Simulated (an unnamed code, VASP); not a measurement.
**One calculation of In5PtCl, two programs**

```
In Pt Cl
1.0
     4.31231    0.00000    0.00000
     0.00000    4.31231    0.00000
     0.00000    0.00000    9.96841
In Pt Cl
5 1 1
Cartesian
  2.1562 0.0000 7.5627
  0.0000 2.1562 7.5627
  2.1562 0.0000 2.4057
  0.0000 2.1562 2.4057
  0.0000 0.0000 0.0000
  2.1562 2.1562 0.0000
  0.0000 0.0000 4.9842
```

Change from the starting cell: species swapped into the ZnPd5Se type (P4/mmm, No. 123).

Alike in both runs: functional PBE; k mesh 8 × 8 × 4; occupations gaussian, width 0.1 eV; no spin polarisation.

The unnamed code relaxed the structure, and its values are those at the end. VASP's run is a single point on that final structure, the one shown.

|  | VASP | unnamed code |
| --- | --- | --- |
| version | VASP 6.6.1 | unnamed code |
| potentials or method | VASP PAW PBE potentials, release 64 (In_d, Pt, Cl) | scalar-relativistic, plane waves, PAW |
| plane-wave cutoff (eV) | 520 | 420 |
| valence electrons in the cell | 82 | 90 |

```tsv
	VASP	unnamed code	unnamed code less VASP
gap on the k mesh at the Fermi level (eV)	none	none	-
pressure (GPa)	0.0	0.0	+0.05
```

A gap of «none» marks a metal or a gap that the smearing closes. The functional is the same, so the differences come from potentials, cutoffs and numerics. VASP's potentials hold 82 valence electrons a cell and the unnamed code's 90, so a difference there can come from the potentials and not from the codes.

Neither program's run includes spin-orbit coupling.

Cost of the runs:

|  | unnamed code | VASP |
| --- | --- | --- |
| wall time | 6.2 min | not given |
| run on | 1 thread | 1 core |
| processor | Intel Xeon Platinum 8488C (Sapphire Rapids) | AMD EPYC 9R45 (Zen 5) |
| launch command | `dft run input.yaml --threads 1 --pin off --max-ram 2560MiB --backend cpu --events-out ev --progress --plain --runs-dir out` | `mpirun -np 1 vasp_std > vasp.out` |

Each run was timed once on a host shared with other jobs, which can slow it. The unnamed code's time covers its whole relaxation, of 12 steps. The unnamed code was a development build.
